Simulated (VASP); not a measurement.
Here is a VASP 6.6.1 calculation.

File INCAR:

```
SYSTEM = BMoPS2
PREC = Accurate ; ENCUT = 450
EDIFF = 1E-7 ; ISMEAR = 0
SIGMA = 0.04 ; LREAL = .FALSE.
LASPH = .TRUE. ; NELM = 120
ALGO = Normal ; ISIF = 2
LWAVE = .FALSE. ; LCHARG = .FALSE.
LDIPOL = .TRUE. ; IDIPOL = 3
DIPOL = 0.5 0.5 0.514 ; GGA = PS
IVDW = 13 ; IBRION = 2
NSW = 90 ; EDIFFG = -0.006
GGA_COMPAT = .FALSE. ; NELMIN = 4
NELMDL = -8
```

KPOINTS

```
Automatic mesh
0
G
  12 12 1
  0 0 0
```

Contents of POSCAR:

```
BMoPS2
1.0
    3.1603592383      0.0000000000      0.0000000000
   -1.5801796191      2.7369513555      0.0000000000
    0.0000000000      0.0000000000     21.3200000000
S Mo B P
2 1 1 1
Selective dynamics
Direct
    0.6666670000      0.3333330000      0.3517823640  F F T
    0.6666670000      0.3333330000      0.4981238274  T T T
    0.3333330000      0.6666670000      0.4249530957  T T T
    0.3333330000      0.6666670000      0.6482176360  F F T
    0.6666670000      0.3333330000      0.6482176360  T T T
```

Potentials or basis: VASP PAW PBE potentials, release 64 (S, Mo_sv, B, P).

Run with:

```console
$ cat potpaw_PBE.64/S/POTCAR potpaw_PBE.64/Mo_sv/POTCAR potpaw_PBE.64/B/POTCAR potpaw_PBE.64/P/POTCAR > POTCAR
$ mpirun -np 1 vasp_std > vasp.out
```

**Question.** What does it give for the dispersion energy per atom?

**Answer.** -0.165 eV.

**Question.** What does it give for the band gap on the k mesh?

**Answer.** 0.76 eV.

**Question.** Predict the energy gained by relaxing.

**Answer.** 2.9 meV/atom.

Final structure:
```
CELL_PARAMETERS angstrom
3.16036 0.00000 0.00000
-1.58018 2.73695 0.00000
0.00000 0.00000 21.32000
ATOMIC_POSITIONS crystal
S 0.66667 0.33333 0.34831
S 0.66667 0.33333 0.49360
Mo 0.33333 0.66667 0.42097
B 0.33333 0.66667 0.65454
P 0.66667 0.33333 0.65388
```

Time and hardware: the PBEsol+D4 relaxation behind this (5 atoms in its input) took 19 min (wall time) on one MPI rank of AMD EPYC 7R43 (Zen 3). The host was shared, so the time is rough.
